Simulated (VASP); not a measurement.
# Ba3ZnO4 (Pm-3m) in VASP: a series of runs

Ba3ZnO4 is run at these levels: PBE; tasks: single point, relaxation of cell and atoms.

Everything below comes from runs of VASP 6.6.1. Logs are shortened: lines on timing, memory, paths and dates and some standing lists are left out, and cuts for length are marked.

### 1 The cell of the first run

The structure is cubic, space group Pm-3m (No. 221). Conventional cell: a = 5.392 Å, b = 5.392 Å, c = 5.392 Å, α = 90.00°, β = 90.00°, γ = 90.00°. Ba (site symmetry 4/mmm) has 6 O at 2.70 Å within 3.6 Å. Within 3.6 Å of Zn (site symmetry m-3m) lie 6 O at 2.70 Å. O (site symmetry 4/mmm) has 4 Ba at 2.70 Å and 2 Zn at 2.70 Å within 3.6 Å. O (site symmetry m-3m) has 6 Ba at 2.70 Å within 3.6 Å.

The cell was generated, and may not be a known phase.

### 2 Single point, PBE

Contents of INCAR:

```
SYSTEM = Ba3ZnO4
ALGO = Normal
EDIFF = 1E-7
ENCUT = 520
GGA = PE
ISIF = 2
ISMEAR = 0
LASPH = .True.
LCHARG = .False.
LREAL = .False.
LWAVE = .False.
NBANDS = 43
NELM = 100
PREC = Accurate
SIGMA = 0.1
```

Contents of KPOINTS:

```
k-points
0
Gamma
  8 8 8
  0 0 0
```

Contents of POSCAR:

```
Ba3ZnO4
1.0
    5.3917663678      0.0000000000      0.0000000000
    0.0000000000      5.3917663678      0.0000000000
    0.0000000000      0.0000000000      5.3917663678
Ba Zn O
3 1 4
Direct
    0.0000000000      0.5000000000      0.5000000000
    0.5000000000      0.0000000000      0.5000000000
    0.5000000000      0.5000000000      0.0000000000
    0.0000000000      0.0000000000      0.0000000000
    0.5000000000      0.0000000000      0.0000000000
    0.5000000000      0.5000000000      0.5000000000
    0.0000000000      0.0000000000      0.5000000000
    0.0000000000      0.5000000000      0.0000000000
```

Potentials or basis: VASP PAW PBE potentials, release 64 (Ba_sv, Zn, O).

Started as:

```
$ cat potpaw_PBE.64/Ba_sv/POTCAR potpaw_PBE.64/Zn/POTCAR potpaw_PBE.64/O/POTCAR > POTCAR
$ mpirun -np 1 vasp_std > vasp.out
```

OUTCAR:

```text
SYSTEM = Ba3ZnO4
   EDIFF = 1E-7
   ENCUT = 520
   GGA = PE
   ISIF = 2
   ISMEAR = 0
   LASPH = .True.
   LREAL = .False.
   NELM = 100
   PREC = Accurate

 ion  position               nearest neighbor table
   1  0.000  0.500  0.500-   6 2.70   7 2.70   8 2.70   8 2.70   7 2.70   6 2.70   3 3.81   4 3.81
                             2 3.81   2 3.81   4 3.81   3 3.81   4 3.81   2 3.81   3 3.81   4 3.81
   2  0.500  0.000  0.500-   5 2.70   6 2.70   7 2.70   5 2.70   6 2.70   7 2.70   3 3.81   4 3.81
                             1 3.81   1 3.81   3 3.81   3 3.81   3 3.81   1 3.81   4 3.81   4 3.81
   3  0.500  0.500  0.000-   5 2.70   6 2.70   8 2.70   6 2.70   5 2.70   8 2.70   1 3.81   2 3.81
                             1 3.81   2 3.81   4 3.81   2 3.81   2 3.81   1 3.81   4 3.81   4 3.81
   4  0.000  0.000  0.000-   1 3.81   2 3.81   3 3.81   1 3.81   2 3.81   1 3.81   3 3.81   1 3.81
                             2 3.81   3 3.81   2 3.81   3 3.81
   5  0.500  0.000  0.000-   2 2.70   3 2.70   2 2.70   3 2.70
   6  0.500  0.500  0.500-   1 2.70   2 2.70   3 2.70   3 2.70   2 2.70   1 2.70
   7  0.000  0.000  0.500-   1 2.70   2 2.70   1 2.70   2 2.70
   8  0.000  0.500  0.000-   1 2.70   3 2.70   1 2.70   3 2.70

  LATTYP: Found a simple cubic cell.
 ALAT       =     5.3917663678

  Lattice vectors:

 A1 = (   5.3917663678,   0.0000000000,   0.0000000000)
 A2 = (   0.0000000000,   5.3917663678,   0.0000000000)
 A3 = (   0.0000000000,   0.0000000000,   5.3917663678)

Analysis of symmetry for initial positions (statically):
=====================================================================
 Subroutine PRICEL returns:
 Original cell was already a primitive cell.

 Routine SETGRP: Setting up the symmetry group for a
 simple cubic supercell.

 Subroutine GETGRP returns: Found 48 space group operations
 (whereof 48 operations were pure point group operations)
 out of a pool of 48 trial point group operations.

The static configuration has the point symmetry O_h .

Analysis of symmetry for dynamics (positions and initial velocities):
=====================================================================
 Subroutine PRICEL returns:
 Original cell was already a primitive cell.

 Routine SETGRP: Setting up the symmetry group for a
 simple cubic supercell.

 Subroutine GETGRP returns: Found 48 space group operations
 (whereof 48 operations were pure point group operations)
 out of a pool of 48 trial point group operations.

The dynamic configuration has the point symmetry O_h .

 Subroutine INISYM returns: Found 48 space group operations
 (whereof 48 operations are pure point group operations),
 and found     1 'primitive' translations

----------------------------------------------------------------------------------------

                                     Primitive cell

  volume of cell :     156.7448

  direct lattice vectors                    reciprocal lattice vectors
     5.391766368  0.000000000  0.000000000     0.185467977  0.000000000  0.000000000
     0.000000000  5.391766368  0.000000000     0.000000000  0.185467977  0.000000000
     0.000000000  0.000000000  5.391766368     0.000000000  0.000000000  0.185467977

  length of vectors
     5.391766368  5.391766368  5.391766368     0.185467977  0.185467977  0.185467977

  position of ions in fractional coordinates (direct lattice)
     0.000000000  0.500000000  0.500000000
     0.500000000  0.000000000  0.500000000
     0.500000000  0.500000000  0.000000000
     0.000000000  0.000000000  0.000000000
     0.500000000  0.000000000  0.000000000
     0.500000000  0.500000000  0.500000000
     0.000000000  0.000000000  0.500000000
     0.000000000  0.500000000  0.000000000

  ion indices of the primitive-cell ions
   primitive index   ion index
                 1           1
                 2           2
                 3           3
                 4           4
                 5           5
                 6           6
                 7           7
                 8           8

----------------------------------------------------------------------------------------

 KPOINTS: k-points

Automatic generation of k-mesh.
 Grid dimensions read from file:
 generate k-points for:    8    8    8

 Generating k-lattice:

  Cartesian coordinates                     Fractional coordinates (reciprocal lattice)
     0.023183497  0.000000000  0.000000000     0.125000000  0.000000000  0.000000000
     0.000000000  0.023183497  0.000000000     0.000000000  0.125000000  0.000000000
     0.000000000  0.000000000  0.023183497     0.000000000  0.000000000  0.125000000

  Length of vectors
     0.023183497  0.023183497  0.023183497

  Shift w.r.t. Gamma in fractional coordinates (k-lattice)
     0.000000000  0.000000000  0.000000000

 Subroutine IBZKPT returns following result:
 ===========================================

 Found     35 irreducible k-points:

 Following reciprocal coordinates:
            Coordinates               Weight
  0.000000  0.000000  0.000000      1.000000
  0.125000  0.000000  0.000000      6.000000
  0.250000  0.000000  0.000000      6.000000
  0.375000  0.000000  0.000000      6.000000
  0.500000  0.000000  0.000000      3.000000
  0.125000  0.125000  0.000000     12.000000
[... 16 lines left out ...]
  0.375000  0.375000  0.125000     24.000000
  0.500000  0.375000  0.125000     24.000000
 [... further k-points ...]
   k-points           NKPTS =     35   k-points in BZ     NKDIM =     35   number of bands    NBANDS=     43
   number of dos      NEDOS =    301   number of ions     NIONS =      8
   total plane-waves  NPLWV =  64000
   dimension x,y,z NGX =    40 NGY =   40 NGZ =   40
   dimension x,y,z NGXF=    80 NGYF=   80 NGZF=   80
   ions per type =               3   1   4
   NGX,Y,Z   is equivalent  to a cutoff of  12.33, 12.33, 12.33 a.u.
   NGXF,Y,Z  is equivalent  to a cutoff of  24.67, 24.67, 24.67 a.u.
 SYSTEM =  Ba3ZnO4
   PREC   = accura    normal or accurate (medium, high low for compatibility)
   ISTART =      0    job   : 0-new  1-cont  2-samecut
   ICHARG =      2    charge: 1-file 2-atom 10-const
   ISPIN  =      1    spin polarized calculation?
   LNONCOLLINEAR =      F non collinear calculations
   LSORBIT =      F    spin-orbit coupling
   LASPH  =      T    aspherical Exc in radial PAW
   ENCUT  =  520.0 eV  38.22 Ry    6.18 a.u.  10.03 10.03 10.03*2*pi/ulx,y,z
   NELM   =    100;   NELMIN=  2; NELMDL= -5     # of ELM steps
   EDIFF  = 0.1E-06   stopping-criterion for ELM
   LREAL  =      F    real-space projection
   EDIFFG = 0.1E-05   stopping-criterion for IOM
   NSW    =      0    number of steps for IOM
   IBRION =     -1    ionic relax: 0-MD 1-quasi-New 2-CG
   NFREE  =      0    steps in history (QN), initial steepest desc. (CG)
   ISIF   =      2    stress and relaxation
   ISYM   =      2    0-nonsym 1-usesym 2-fastsym
   POTIM  = 0.5000    time-step for ionic-motion
   TEBEG  =    0.0;   TEEND  =   0.0 temperature during run
   PSTRESS=    0.0 pullay stress
   NELECT =      66.0000    total number of electrons
   NUPDOWN=      -1.0000    fix difference up-down
   EMIN   =  10.00;   EMAX   =-10.00  energy-range for DOS
   EFERMI =   0.00;   METHOD = LEGACY
   ISMEAR =     0;   SIGMA  =   0.10  broadening in eV -4-tet -1-fermi 0-gaus
   EFERMI_NEDOS =   21; number of points for ismear=-14 and -15
   IALGO  =     38    algorithm
   IMIX   =      4    mixing-type and parameters
     AMIX     =   0.40;   BMIX     =  1.00
     AMIX_MAG =   1.60;   BMIX_MAG =  1.00
  volume/ion in A,a.u.               =      19.59       132.22
  Fermi-wavevector in a.u.,A,eV,Ry     =   1.227039  2.318768 20.485272  1.505625
  Thomas-Fermi vector in A             =   2.362017
   LORBIT       =      0    0 simple, 1 ext, 2 COOP (PROOUT), +10 PAW based schemes
   GGA     = PE    functional components
   LHFCALC =     F    Hartree Fock is set to
   AEXX    =    0.0000 exact exchange contribution
   IVDW    =     0    specifies the selected vdW correction
   LEPSILON=     F    determine dielectric tensor
   LRPA    =     F    only Hartree local field effects (RPA)
 non-spin polarized calculation
 Gauss-broadening in eV      SIGMA  =   0.10
  energy-cutoff  :      520.00
  volume of cell :      156.74
 maximum number of plane-waves:      4260
   NGX = 21   NGY = 21   NGZ = 21

 number of electron      65.9999991 magnetization

 Free energy of the ion-electron system (eV)
  ---------------------------------------------------
  ext. energy  EPLUGINS =         0.00000000
  ---------------------------------------------------
  free energy    TOTEN  =       -41.79033926 eV

  energy without entropy =      -41.78126701  energy(sigma->0) =      -41.78580314

 E-fermi :   1.5053     XC(G=0):  -9.7242

 val. band max:        1.4987419741   @ k =   0.1250   0.0000   0.0000
 cond. band min:       1.5112327593   @ k =   0.1250   0.1250   0.1250
 fundamental gap:      0.0124907852
 Fermi energy:         1.5052539686

 k-point     1 :       0.0000    0.0000    0.0000
  band No.  band energies     occupation
      1     -24.0636      2.00000
      2     -23.7175      2.00000
      3     -23.7175      2.00000
      4     -14.1474      2.00000
      5     -14.0958      2.00000
      6     -14.0958      2.00000
[... 35 lines left out ...]
     42       8.4639      0.00000
     43       8.4644      0.00000

 k-point     2 :       0.1250    0.0000    0.0000
  band No.  band energies     occupation
      1     -24.0514      2.00000
      2     -23.7285      2.00000
      3     -23.7162      2.00000
      4     -14.1741      2.00000
      5     -14.1303      2.00000
      6     -14.1038      2.00000
[... 1004 lines left out ...]
 k-point    24 :       0.5000    0.3750    0.1250
  band No.  band energies     occupation
      1     -23.8607      2.00000
      2     -23.8190      2.00000
      3     -23.7772      2.00000
      4     -14.5181      2.00000
      5     -14.3480      2.00000
      6     -14.3419      2.00000
[... 35 lines left out ...]
     42       8.4717      0.00000
     43       8.8033      0.00000

 [... further k-points ...]

------------------------ aborting loop because EDIFF is reached ----------------------------------------

  FORCE on cell =-STRESS in cart. coord.  units (eV):
  Direction    XX          YY          ZZ          XY          YZ          ZX
  --------------------------------------------------------------------------------------
  -------------------------------------------------------------------------------------
  Total        1.7173597      1.7173597      1.7173597      0.0000000      0.0000000      0.0000000
  in kB       17.5541034     17.5541034     17.5541034      0.0000000      0.0000000      0.0000000
  external PRESSURE =      17.5541034 kB  Pullay stress =       0.0000000 kB

 VOLUME and BASIS-vectors are now :
 -----------------------------------------------------------------------------
  energy-cutoff  :      520.00
  volume of cell :      156.74
      direct lattice vectors                 reciprocal lattice vectors
     5.391766368  0.000000000  0.000000000     0.185467977  0.000000000  0.000000000
     0.000000000  5.391766368  0.000000000     0.000000000  0.185467977  0.000000000
     0.000000000  0.000000000  5.391766368     0.000000000  0.000000000  0.185467977

 POSITION                                       TOTAL-FORCE (eV/Angst)
 -----------------------------------------------------------------------------------
      0.00000      2.69588      2.69588         0.000000      0.000000      0.000000
      2.69588      0.00000      2.69588         0.000000      0.000000      0.000000
      2.69588      2.69588      0.00000         0.000000      0.000000      0.000000
      0.00000      0.00000      0.00000         0.000000      0.000000      0.000000
      2.69588      0.00000      0.00000         0.000000      0.000000      0.000000
      2.69588      2.69588      2.69588         0.000000      0.000000      0.000000
      0.00000      0.00000      2.69588         0.000000      0.000000      0.000000
      0.00000      2.69588      0.00000         0.000000      0.000000      0.000000
 -----------------------------------------------------------------------------------
    total drift:                                0.000000      0.000000     -0.000000

  FREE ENERGIE OF THE ION-ELECTRON SYSTEM (eV)
  ---------------------------------------------------
  free  energy   TOTEN  =       -41.7903392647 eV

  energy  without entropy=      -41.7812670059  energy(sigma->0) =      -41.78580314
```

Wall time 2.8 min (1 thread of Intel Xeon 6975P-C (Granite Rapids), shared host); peak memory 0.36 GiB.

What came out:

```
Free energy            : -41.7903 eV
Pressure               : 1.8 GPa
Band gap on the k mesh : zero (bands 33 and 34 overlap by 0.04 eV)
```

Levels at points of the mesh, in eV from the Fermi level:
```tsv
k point	band 30	band 31	band 32	band 33	band 34	band 35	band 36	band 37
(0.00, 0.00, 0.00)	-0.28	-0.28	0.01	0.01	0.01	2.78	2.78	2.78
(0.50, 0.00, 0.00)	-0.40	-0.40	-0.11	-0.11	1.08	3.22	4.34	4.62
(0.50, 0.50, 0.00)	-0.82	-0.39	-0.39	-0.33	2.10	4.45	4.49	4.49
(0.50, 0.50, 0.50)	-1.62	-1.62	-0.93	-0.93	2.92	4.71	4.71	4.71
```

Caveat: semilocal functionals underestimate gaps, and a narrow one can read as zero; spin-orbit coupling is left out, which moves the levels of the heavy elements.

### 3 Relaxation of cell and atoms, PBE

Contents of INCAR:

```
  PREC = Accurate
  ENCUT = 600
  EDIFF = 1E-7
  ISMEAR = 0
  SIGMA = 0.1
  LREAL = F
  LASPH = T
  NELM = 100
  ALGO = Normal
  ISIF = 3
  LWAVE = F
  LCHARG = F
  GGA = PE
  IBRION = 2
  NSW = 100
  EDIFFG = -0.01
```

Contents of KPOINTS:

```
regular mesh
0
Gamma
  8 8 8
```

Edit POSCAR of step 2 so:

```diff
@@ -2,5 +2,5 @@
 1.0
-    5.3917663678      0.0000000000      0.0000000000
-    0.0000000000      5.3917663678      0.0000000000
-    0.0000000000      0.0000000000      5.3917663678
+    5.3893145367      0.0000000000      0.0000000000
+    0.0000000000      5.3893145367      0.0000000000
+    0.0000000000      0.0000000000      5.3893145367
 Ba Zn O
```

Potentials or basis: VASP PAW PBE potentials, release 64 (Ba_sv, Zn, O).

Started as:

```
$ cat potpaw_PBE.64/Ba_sv/POTCAR potpaw_PBE.64/Zn/POTCAR potpaw_PBE.64/O/POTCAR > POTCAR
$ mpirun -np 1 vasp_std > vasp.out
```

Run time: 7.7 min. Hardware: 1 thread of Intel Xeon 6975P-C (Granite Rapids), shared host; peak memory 0.5 GiB.

It converged, with:

```yaml
Free_energy: -41.8153 eV
Relaxed_volume: 20.04 Å³/atom
Relaxed_cell: a = 5.433 Å, b = 5.433 Å, c = 5.433 Å, α = 90.00°, β = 90.00°, γ = 90.00°
Space_group_after_relaxing_to_0.1_Å: Pm-3m (No. 221)
Energy_gained_by_relaxing: 2.6 meV/atom
Ionic_steps: 3
Pressure_after_relaxing: 0.0 GPa
Band_gap_on_the_k_mesh: zero (bands 33 and 34 overlap by 0.04 eV)
```

Step by step:
```tsv
step	energy change (eV)	largest force (eV/Å)	pressure (GPa)	volume (Å³)
1	0.0000	0.0000	1.78	156.53
2	-0.0188	0.0000	-0.50	161.51
3	-0.0206	0.0000	0.00	160.33
```

Final structure:
```xyz
8
Lattice="5.4326 0.0000 0.0000 0.0000 5.4326 0.0000 0.0000 0.0000 5.4326" Properties=species:S:1:pos:R:3 pbc="T T T"
Ba    0.0000    2.7163    2.7163
Ba    2.7163    0.0000    2.7163
Ba    2.7163    2.7163    0.0000
Zn    0.0000    0.0000    0.0000
O     2.7163    0.0000    0.0000
O     2.7163    2.7163    2.7163
O     0.0000    0.0000    2.7163
O     0.0000    2.7163    0.0000
```

Levels at points of the mesh, in eV from the Fermi level:
```tsv
k point	band 30	band 31	band 32	band 33	band 34	band 35	band 36	band 37
(0.00, 0.00, 0.00)	-0.26	-0.26	0.01	0.01	0.01	2.84	2.84	2.84
(0.50, 0.00, 0.00)	-0.37	-0.37	-0.11	-0.11	1.06	3.27	4.29	4.62
(0.50, 0.50, 0.00)	-0.76	-0.37	-0.37	-0.31	2.05	4.45	4.46	4.46
(0.50, 0.50, 0.50)	-1.53	-1.53	-0.87	-0.87	2.85	4.69	4.69	4.69
```

Caveat: semilocal functionals underestimate gaps, and a narrow one can read as zero; spin-orbit coupling is left out, which moves the levels of the heavy elements.

### 4 Single point, PBE

Contents of INCAR:

```
  PREC = Accurate
  ENCUT = 520
  EDIFF = 1E-6
  ISMEAR = 0
  SIGMA = 0.1
  LREAL = False
  LASPH = True
  NELM = 100
  ALGO = Normal
  ISIF = 2
  LWAVE = False
  LCHARG = False
  GGA = PE
  NBANDS = 43
```

Contents of KPOINTS:

```
Automatic mesh
0
Gamma
  4 4 4
```

POSCAR is that of step 3.

Started as:

```
$ cat potpaw_PBE.64/Ba_sv/POTCAR potpaw_PBE.64/Zn/POTCAR potpaw_PBE.64/O/POTCAR > POTCAR
$ mpirun -np 1 vasp_std > vasp.out
```

Wall time 41 s (1 thread of Intel Xeon 6975P-C (Granite Rapids), shared host); peak memory 0.26 GiB.

Results (log left out):

* Free energy: -41.7744 eV
* Pressure: 1.9 GPa
* Band gap on the k mesh: zero (filled and empty bands touch)

Levels at points of the mesh, in eV from the Fermi level:
| k point | band 29 | band 30 | band 31 | band 32 | band 33 | band 34 | band 35 | band 36 | band 37 | band 38 |
| --- | --- | --- | --- | --- | --- | --- | --- | --- | --- | --- |
| (0.00, 0.00, 0.00) | -0.35 | -0.35 | -0.35 | -0.03 | -0.03 | -0.03 | 2.71 | 2.71 | 2.71 | 5.54 |
| (0.50, 0.00, 0.00) | -0.47 | -0.46 | -0.46 | -0.15 | -0.15 | 0.99 | 3.15 | 4.26 | 4.55 | 4.55 |
| (0.50, 0.50, 0.00) | -1.64 | -0.90 | -0.46 | -0.46 | -0.36 | 2.01 | 4.38 | 4.41 | 4.41 | 5.18 |
| (0.50, 0.50, 0.50) | -1.68 | -1.68 | -1.68 | -1.02 | -1.02 | 2.84 | 4.62 | 4.62 | 4.62 | 5.66 |

Caveat: semilocal functionals underestimate gaps, and a narrow one can read as zero; spin-orbit coupling is left out, which moves the levels of the heavy elements.

### 5 Summary

```tsv
task	cell	k mesh	cutoff (eV)	gap on the mesh (eV)	pressure (GPa)
single point	a = 5.392 Å, 8 atoms	8 × 8 × 8	520	none	1.8
relaxation of cell and atoms	relaxed from a = 5.389 Å, 8 atoms	8 × 8 × 8	600	none	0.0
single point	a = 5.389 Å, 8 atoms	4 × 4 × 4	520	none	1.9
```

Alike in all rows: level PBE; potentials or basis VASP PAW PBE potentials, release 64 (Ba_sv, Zn, O); no spin polarisation; smearing gaussian 0.1 eV.

Caveats: semilocal functionals underestimate gaps, and a narrow one can read as zero; spin-orbit coupling is left out, which moves the levels of the heavy elements.

Total energies depend on the potentials used, so only differences within one code and one set of settings carry meaning.

The gap in the log of VASP goes by the Fermi energy; the results here count the filled bands.